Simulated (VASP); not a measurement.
## TiCo: single point with PBE

Crystal: TiCo.

```
CELL_PARAMETERS angstrom
0.00000 2.42608 2.42608
2.42608 0.00000 2.42608
2.42608 2.42608 0.00000
ATOMIC_POSITIONS crystal
Ti 0.50000 0.50000 0.50000
Co 0.00000 0.00000 0.00000
```

The cell was built from a structure type or drawn by symmetry, and may not be a known phase.

```json
{"Program": "VASP 6.6.1", "Task": "single point", "Functional": "PBE", "Potentials or basis": "VASP PAW PBE potentials, release 64 (Ti_sv, Co)", "Cutoff": "520 eV", "k mesh": "20 × 20 × 20", "Occupations": "gaussian, width 0.1 eV", "Spin": "no spin polarisation", "Dipole correction": "no", "Further INCAR settings": "ALGO = Normal; EDIFF = 1e-07; NBANDS = 18"}
```

```json
{
  "Pressure": "-0.3 GPa",
  "Band gap on the k mesh": "zero (an odd number of electrons rules out a gap without spin polarisation)"
}
```

Levels at points of the mesh, in eV from the Fermi level:
| k point | band 6 | band 7 | band 8 | band 9 | band 10 | band 11 | band 12 | band 13 | band 14 | band 15 |
| --- | --- | --- | --- | --- | --- | --- | --- | --- | --- | --- |
| (0.00, 0.00, 0.00) | -2.74 | -2.74 | -2.53 | -2.53 | -2.53 | 2.34 | 2.34 | 2.34 | 3.55 | 3.55 |
| (0.50, 0.00, 0.00) | -3.03 | -1.46 | -1.46 | -0.86 | -0.86 | 0.00 | 0.00 | 0.38 | 2.03 | 2.03 |
| (0.50, 0.50, 0.00) | -3.04 | -2.19 | -1.73 | -0.72 | -0.72 | -0.51 | 2.13 | 2.39 | 2.39 | 3.64 |

Run time: 2.4 min on 1 thread of AMD EPYC 9R45 96-Core Processor (Zen 5), with other jobs on the host, peak memory 0.23 GiB.

Caveat: the run has no spin polarisation. Spin polarisation is off, so any magnetic state and its effect on volume and gap are missing.
